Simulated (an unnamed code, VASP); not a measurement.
# Two plane-wave programs on WS2

File INCAR:

```
SYSTEM = WS2
PREC = Accurate
ENCUT = 520
EDIFF = 1E-6
ISMEAR = 0
SIGMA = 0.05
LREAL = .FALSE.
LASPH = .TRUE.
NELM = 80
ALGO = Normal
ISIF = 2
LWAVE = .FALSE.
LCHARG = .FALSE.
GGA = CA
NBANDS = 35
```

KPOINTS

```
regular mesh
0
G
  12 12 4
  0 0 0
```

File POSCAR:

```
WS2
1.0
    3.0409138215      0.0000000000      0.0000000000
   -1.5204569108      2.6335086202      0.0000000000
    0.0000000000      0.0000000000     11.8190279990
W S
2 4
Direct
    0.3333333333      0.6666666667      0.2500000000
    0.6666666667      0.3333333333      0.7500000000
    0.3333333333      0.6666666667      0.6351502730
    0.6666666667      0.3333333333      0.1351502730
    0.3333333333      0.6666666667      0.8648497270
    0.6666666667      0.3333333333      0.3648497270
```

Input for the unnamed code:

```yaml
crystal:
  lattice:
    - [3.0409138215, 0.0, 0.0]
    - [-1.5204569108, 2.6335086202, 0.0]
    - [0.0, 0.0, 11.819027999]
  atoms:
    - { symbol: W, position: [0.3333333333, 0.6666666667, 0.25] }
    - { symbol: W, position: [0.6666666667, 0.3333333333, 0.75] }
    - { symbol: S, position: [0.3333333333, 0.6666666667, 0.635150273] }
    - { symbol: S, position: [0.6666666667, 0.3333333333, 0.135150273] }
    - { symbol: S, position: [0.3333333333, 0.6666666667, 0.864849727] }
    - { symbol: S, position: [0.6666666667, 0.3333333333, 0.364849727] }
basis:
  ecutwfc: 420
kpoints:
  mp_grid: { grid: [12, 12, 4] }
hamiltonian:
  xc: lda
  pseudopotentials: { kind: paw, paw: { folder: soft_1 } }
scf:
  occupations: { method: gaussian, width: 0.05 }
output:
  forces: true
  stress: true
  eigenvalues: true
```

Alike in both runs: task single point; functional LDA; k mesh 12 × 12 × 4; occupations gaussian, width 0.05 eV; no spin polarisation.

|  | VASP | unnamed code |
| --- | --- | --- |
| version | VASP 6.6.1 | unnamed code |
| potentials or method | VASP PAW LDA potentials, release 64 (W_sv, S), cutoff 520 eV | scalar-relativistic, plane waves, PAW |
| valence electrons in the cell | 52 | 52 |

```tsv
	VASP	unnamed code	unnamed code less VASP
gap on the k mesh at the Fermi level (eV)	none	none	-
rms of the force components (eV/Å)	3.246	3.222	-0.0236
```

LDA's correlation is that of Perdew and Zunger in VASP and of Perdew and Wang (1992) in the unnamed code. Atom by atom the forces differ by 0.024 eV/Å (rms over components). A gap of «none» marks a metal or a gap that the smearing closes.

Neither program's run includes spin-orbit coupling.

Run times:

|  | unnamed code | VASP |
| --- | --- | --- |
| wall time | 6.5 s | not given |
| run on | 2 threads | 1 core |
| processor | Arm Neoverse V1 | Intel Xeon Platinum 8488C (Sapphire Rapids) |
| launch command | `dft run input.yaml --threads 2 --pin off --max-ram 4096MiB --backend cpu --events-out ev --progress --plain --runs-dir out` | `mpirun -np 1 vasp_std > vasp.out` |

Each run was timed once on a shared host, so it is rough. A run may also have computed things that aren't shown. The unnamed code was a development build.
